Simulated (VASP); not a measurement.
# Mo (Im-3m) in VASP: single point with PBE+D3(BJ)

Aim: the single point of Mo with PBE+D3(BJ).

Program: VASP 6.6.1. These are calculated values, not measurements. Logs are shortened: lines on timing, memory, paths and dates and some standing lists are left out, and cuts for length are marked.

**1. The cell of the first run**

The structure is cubic, space group Im-3m (No. 229). The conventional cell has a = 3.130 Å, b = 3.130 Å, c = 3.130 Å, α = 90.00°, β = 90.00°, γ = 90.00°. Mo (site symmetry m-3m) has 14 Mo at 2.71 to 3.13 Å within 3.6 Å.

**2. Single point, PBE+D3(BJ)**

File INCAR:

```
SYSTEM = Mo
PREC = Accurate
ENCUT = 500
EDIFF = 1E-6
ISMEAR = 0
SIGMA = 0.1
LREAL = .False.
LASPH = .True.
NELM = 120
ALGO = Normal
ISIF = 2
LWAVE = .False.
LCHARG = .False.
GGA = PE
IVDW = 12
NBANDS = 13
GGA_COMPAT = .False.
```

File KPOINTS:

```
Automatic mesh
0
Gamma
  18 18 18
  0 0 0
```

File POSCAR:

```
Mo
1.0
   -1.5651315748      1.5651315748      1.5651315748
    1.5651315748     -1.5651315748      1.5651315748
    1.5651315748      1.5651315748     -1.5651315748
Mo
1
Direct
    0.0000000000      0.0000000000      0.0000000000
```

Potentials or basis: VASP PAW PBE potentials, release 64 (Mo_sv).

Command:

```
$ cat potpaw_PBE.64/Mo_sv/POTCAR > POTCAR
$ mpirun -np 1 vasp_std > vasp.out
```

OUTCAR:

```text
SYSTEM = Mo
   PREC = Accurate
   ENCUT = 500
   EDIFF = 1E-6
   ISMEAR = 0
   LREAL = .False.
   LASPH = .True.
   NELM = 120
   ISIF = 2
   GGA = PE
   IVDW = 12
 IVDW          = 12

 ion  position               nearest neighbor table
   1  0.000  0.000  0.000-

  LATTYP: Found a body centered cubic cell.
 ALAT       =     3.1302631496

  Lattice vectors:

 A1 = (  -1.5651315748,   1.5651315748,   1.5651315748)
 A2 = (   1.5651315748,  -1.5651315748,   1.5651315748)
 A3 = (   1.5651315748,   1.5651315748,  -1.5651315748)

Analysis of symmetry for initial positions (statically):
=====================================================================
 Subroutine PRICEL returns:
 Original cell was already a primitive cell.

 Routine SETGRP: Setting up the symmetry group for a
 body centered cubic supercell.

 Subroutine GETGRP returns: Found 48 space group operations
 (whereof 48 operations were pure point group operations)
 out of a pool of 48 trial point group operations.

The static configuration has the point symmetry O_h .

Analysis of symmetry for dynamics (positions and initial velocities):
=====================================================================
 Subroutine PRICEL returns:
 Original cell was already a primitive cell.

 Routine SETGRP: Setting up the symmetry group for a
 body centered cubic supercell.

 Subroutine GETGRP returns: Found 48 space group operations
 (whereof 48 operations were pure point group operations)
 out of a pool of 48 trial point group operations.

The dynamic configuration has the point symmetry O_h .

 Subroutine INISYM returns: Found 48 space group operations
 (whereof 48 operations are pure point group operations),
 and found     1 'primitive' translations

----------------------------------------------------------------------------------------

                                     Primitive cell

  volume of cell :      15.3360

  direct lattice vectors                    reciprocal lattice vectors
    -1.565131575  1.565131575  1.565131575     0.000000000  0.319461960  0.319461960
     1.565131575 -1.565131575  1.565131575     0.319461960  0.000000000  0.319461960
     1.565131575  1.565131575 -1.565131575     0.319461960  0.319461960  0.000000000

  length of vectors
     2.710887408  2.710887408  2.710887408     0.451787436  0.451787436  0.451787436

  position of ions in fractional coordinates (direct lattice)
     0.000000000  0.000000000  0.000000000

  ion indices of the primitive-cell ions
   primitive index   ion index
                 1           1

----------------------------------------------------------------------------------------

 KPOINTS: Automatic mesh

Automatic generation of k-mesh.
 Grid dimensions read from file:
 generate k-points for:   18   18   18

 Generating k-lattice:

  Cartesian coordinates                     Fractional coordinates (reciprocal lattice)
     0.000000000  0.017747887  0.017747887     0.055555556  0.000000000  0.000000000
     0.017747887  0.000000000  0.017747887     0.000000000  0.055555556  0.000000000
     0.017747887  0.017747887  0.000000000     0.000000000  0.000000000  0.055555556

  Length of vectors
     0.025099302  0.025099302  0.025099302

  Shift w.r.t. Gamma in fractional coordinates (k-lattice)
     0.000000000  0.000000000  0.000000000

 Subroutine IBZKPT returns following result:
 ===========================================

 Found    195 irreducible k-points:

 Following reciprocal coordinates:
            Coordinates               Weight
  0.000000  0.000000  0.000000      1.000000
  0.055556  0.000000  0.000000     12.000000
  0.111111  0.000000  0.000000     12.000000
  0.166667  0.000000  0.000000     12.000000
  0.222222  0.000000  0.000000     12.000000
  0.277778  0.000000  0.000000     12.000000
[... 16 lines left out ...]
  0.333333  0.111111  0.000000     48.000000
  0.388889  0.111111 -0.000000     48.000000
 [... further k-points ...]
   k-points           NKPTS =    195   k-points in BZ     NKDIM =    195   number of bands    NBANDS=     13
   number of dos      NEDOS =    301   number of ions     NIONS =      1
   total plane-waves  NPLWV =   8000
   dimension x,y,z NGX =    20 NGY =   20 NGZ =   20
   dimension x,y,z NGXF=    40 NGYF=   40 NGZF=   40
   ions per type =               1
   NGX,Y,Z   is equivalent  to a cutoff of  12.27, 12.27, 12.27 a.u.
   NGXF,Y,Z  is equivalent  to a cutoff of  24.53, 24.53, 24.53 a.u.
 SYSTEM =  Mo
   PREC   = accura    normal or accurate (medium, high low for compatibility)
   ISTART =      0    job   : 0-new  1-cont  2-samecut
   ICHARG =      2    charge: 1-file 2-atom 10-const
   ISPIN  =      1    spin polarized calculation?
   LNONCOLLINEAR =      F non collinear calculations
   LSORBIT =      F    spin-orbit coupling
   LASPH  =      T    aspherical Exc in radial PAW
   ENCUT  =  500.0 eV  36.75 Ry    6.06 a.u.   4.94  4.94  4.94*2*pi/ulx,y,z
   NELM   =    120;   NELMIN=  2; NELMDL= -5     # of ELM steps
   EDIFF  = 0.1E-05   stopping-criterion for ELM
   LREAL  =      F    real-space projection
   EDIFFG = 0.1E-04   stopping-criterion for IOM
   NSW    =      0    number of steps for IOM
   IBRION =     -1    ionic relax: 0-MD 1-quasi-New 2-CG
   NFREE  =      0    steps in history (QN), initial steepest desc. (CG)
   ISIF   =      2    stress and relaxation
   ISYM   =      2    0-nonsym 1-usesym 2-fastsym
   POTIM  = 0.5000    time-step for ionic-motion
   TEBEG  =    0.0;   TEEND  =   0.0 temperature during run
   PSTRESS=    0.0 pullay stress
   NELECT =      14.0000    total number of electrons
   NUPDOWN=      -1.0000    fix difference up-down
   EMIN   =  10.00;   EMAX   =-10.00  energy-range for DOS
   EFERMI =   0.00;   METHOD = LEGACY
   ISMEAR =     0;   SIGMA  =   0.10  broadening in eV -4-tet -1-fermi 0-gaus
   EFERMI_NEDOS =   21; number of points for ismear=-14 and -15
   IALGO  =     38    algorithm
   IMIX   =      4    mixing-type and parameters
     AMIX     =   0.40;   BMIX     =  1.00
     AMIX_MAG =   1.60;   BMIX_MAG =  1.00
  volume/ion in A,a.u.               =      15.34       103.49
  Fermi-wavevector in a.u.,A,eV,Ry     =   1.588108  3.001089 34.315071  2.522087
  Thomas-Fermi vector in A             =   2.687162
   LORBIT       =      0    0 simple, 1 ext, 2 COOP (PROOUT), +10 PAW based schemes
   GGA     = PE    functional components
   LHFCALC =     F    Hartree Fock is set to
   AEXX    =    0.0000 exact exchange contribution
   IVDW    =    12    specifies the selected vdW correction
   LEPSILON=     F    determine dielectric tensor
   LRPA    =     F    only Hartree local field effects (RPA)
 non-spin polarized calculation
 Gauss-broadening in eV      SIGMA  =   0.10
  energy-cutoff  :      500.00
  volume of cell :       15.34
 maximum number of plane-waves:       402
   NGX =  9   NGY =  9   NGZ =  9

 number of electron      13.9999998 magnetization

 Free energy of the ion-electron system (eV)
  ---------------------------------------------------
  ext. energy  EPLUGINS =         0.00000000
  ---------------------------------------------------
  free energy    TOTEN  =       -10.92241094 eV

  energy without entropy =      -10.92010216  energy(sigma->0) =      -10.92125655

 E-fermi :  12.9285     XC(G=0): -13.4987

 val. band max:       12.9227769450   @ k =  -0.3889   0.4444   0.2778
 cond. band min:      12.9430999846   @ k =   0.3889   0.1111  -0.0000
 fundamental gap:      0.0203230396
 Fermi energy:        12.9284627247

 k-point     1 :       0.0000    0.0000    0.0000
  band No.  band energies     occupation
      1     -48.3809      2.00000
      2     -21.6016      2.00000
      3     -21.6016      2.00000
      4     -21.6016      2.00000
      5       5.6058      2.00000
      6      11.5020      2.00000
      7      11.5020      2.00000
      8      11.5020      2.00000
      9      14.5995      0.00000
     10      14.5995      0.00000
     11      27.7638      0.00000
     12      27.7638      0.00000
     13      27.7638      0.00000

 k-point     2 :       0.0556    0.0000    0.0000
  band No.  band energies     occupation
      1     -48.3724      2.00000
      2     -21.6498      2.00000
      3     -21.6164      2.00000
      4     -21.6020      2.00000
      5       5.7461      2.00000
      6      11.4220      2.00000
      7      11.4892      2.00000
      8      11.6337      2.00000
      9      14.4789      0.00000
     10      14.6012      0.00000
     11      27.8716      0.00000
     12      28.0002      0.00000
     13      28.0501      0.00000

 k-point     3 :       0.1111    0.0000    0.0000
  band No.  band energies     occupation
      1     -48.3481      2.00000
      2     -21.7872      2.00000
      3     -21.6588      2.00000
      4     -21.6031      2.00000
      5       6.1457      2.00000
      6      11.1998      2.00000
      7      11.4329      2.00000
      8      12.0232      2.00000
      9      14.2141      0.00000
     10      14.6118      0.00000
     11      28.1315      0.00000
     12      28.6893      0.00000
     13      28.7655      0.00000
[... 305 lines left out ...]
 k-point    23 :       0.3333    0.1111    0.0000
  band No.  band energies     occupation
      1     -48.1188      2.00000
      2     -22.8931      2.00000
      3     -22.0667      2.00000
      4     -21.6771      2.00000
      5       8.0347      2.00000
      6       9.7036      2.00000
      7      12.3010      2.00000
      8      14.3820      0.00000
      9      15.4208      0.00000
     10      17.5417      0.00000
     11      25.7624      0.00000
     12      26.5376      0.00000
     13      31.1049      0.00000

 k-point    24 :       0.3889    0.1111   -0.0000
  band No.  band energies     occupation
      1     -48.0949      2.00000
      2     -22.9962      2.00000
      3     -22.1159      2.00000
      4     -21.6792      2.00000
      5       7.8884      2.00000
      6       9.5737      2.00000
      7      12.9431      0.83601
      8      14.5078      0.00000
      9      15.6830      0.00000
     10      18.4396      0.00000
     11      24.8784      0.00000
     12      25.7873      0.00000
     13      30.1692      0.00000

 [... further k-points ...]

------------------------ aborting loop because EDIFF is reached ----------------------------------------

 Edisp (eV)   -0.72824

 E8    (eV) :    -0.3433

  FORCE on cell =-STRESS in cart. coord.  units (eV):
  Direction    XX          YY          ZZ          XY          YZ          ZX
  --------------------------------------------------------------------------------------
  -------------------------------------------------------------------------------------
  Total       0.05722     0.05722     0.05722    -0.00000    -0.00000     0.00000
  in kB       5.97830     5.97830     5.97830    -0.00000    -0.00000     0.00000
  external pressure =        5.98 kB  Pullay stress =        0.00 kB

 VOLUME and BASIS-vectors are now :
 -----------------------------------------------------------------------------
  energy-cutoff  :      500.00
  volume of cell :       15.34
      direct lattice vectors                 reciprocal lattice vectors
    -1.565131575  1.565131575  1.565131575     0.000000000  0.319461960  0.319461960
     1.565131575 -1.565131575  1.565131575     0.319461960  0.000000000  0.319461960
     1.565131575  1.565131575 -1.565131575     0.319461960  0.319461960  0.000000000

 POSITION                                       TOTAL-FORCE (eV/Angst)
 -----------------------------------------------------------------------------------
      0.00000      0.00000      0.00000         0.000000     -0.000000      0.000000
 -----------------------------------------------------------------------------------
    total drift:                                0.000000      0.000000      0.000000

  FREE ENERGIE OF THE ION-ELECTRON SYSTEM (eV)
  ---------------------------------------------------
  free  energy   TOTEN  =       -11.6506474002 eV

  energy  without entropy=      -11.6483386265  energy(sigma->0) =      -11.64949301
```

It took 22 s on 1 thread of Intel Xeon (Emerald Rapids), shared host; peak memory 0.16 GiB.

What came out:

```
Free energy                : -11.6506 eV
Pressure                   : 0.6 GPa
Band gap on the k mesh     : zero (bands 7 and 8 overlap by 5.49 eV)
Dispersion energy per atom : -0.728 eV
```

Levels at points of the mesh, in eV from the Fermi level:
| k point | band 4 | band 5 | band 6 | band 7 | band 8 | band 9 | band 10 | band 11 |
| --- | --- | --- | --- | --- | --- | --- | --- | --- |
| (0.00, 0.00, 0.00) | -34.53 | -7.32 | -1.43 | -1.43 | -1.43 | 1.67 | 1.67 | 14.84 |
| (0.50, 0.00, 0.00) | -34.54 | -5.47 | -3.52 | 1.68 | 1.71 | 2.36 | 4.85 | 11.92 |
| (0.50, 0.50, 0.50) | -35.55 | -5.61 | -5.61 | 4.07 | 4.07 | 4.07 | 9.19 | 9.19 |

The gap in the log of VASP goes by the Fermi energy; the results here count the filled bands.